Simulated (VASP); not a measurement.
# GaSb3: single point with PBE

Crystal: GaSb3.

```
CELL_PARAMETERS angstrom
4.25487 2.45655 1.74880
-4.25487 2.45655 1.74880
0.00000 -4.91311 1.74880
ATOMIC_POSITIONS crystal
Ga 0.02778 0.02778 0.02778
Sb 0.53380 0.03462 0.53380
Sb 0.03462 0.53380 0.53380
Sb 0.53380 0.53380 0.03462
```

```json
{
 "Program": "VASP 6.6.1",
 "Task": "single point",
 "Functional": "PBE",
 "Potentials or basis": "VASP PAW PBE potentials, release 64 (Ga_d, Sb)",
 "Cutoff": "500 eV",
 "k mesh": "5 × 5 × 5",
 "Occupations": "gaussian, width 0.2 eV",
 "Spin": "no spin polarisation",
 "Dipole correction": "no",
 "Further INCAR settings": "ALGO = Normal; EDIFF = 1e-06; NBANDS = 22"
}
```

| Property | Result |
| --- | --- |
| Pressure | 0.4 GPa |
| Largest force | 0.029 eV/Å |
| Band gap on the k mesh | zero (bands 14 and 15 overlap by 2.67 eV) |

Forces on the atoms (eV/Å):
```
Ga   0.000  0.000  0.029
Sb  -0.008  0.004 -0.010
Sb   0.008  0.004 -0.010
Sb   0.000 -0.009 -0.010
```

Stress tensor (GPa, compression positive):
```
0.50 0.00 0.00
0.00 0.50 0.00
0.00 0.00 0.21
```

Levels at points of the mesh, in eV from the Fermi level:
| k point | band 12 | band 13 | band 14 | band 15 | band 16 | band 17 |
| --- | --- | --- | --- | --- | --- | --- |
| (0.00, 0.00, 0.00) | -3.67 | -2.37 | -2.33 | -2.33 | 2.52 | 2.52 |

Wall time 54 s on 1 thread of Intel Xeon 8481C, with other jobs on the host, peak memory 0.25 GiB.

Caveat: spin-orbit coupling is left out, which moves the levels of the heavy elements.
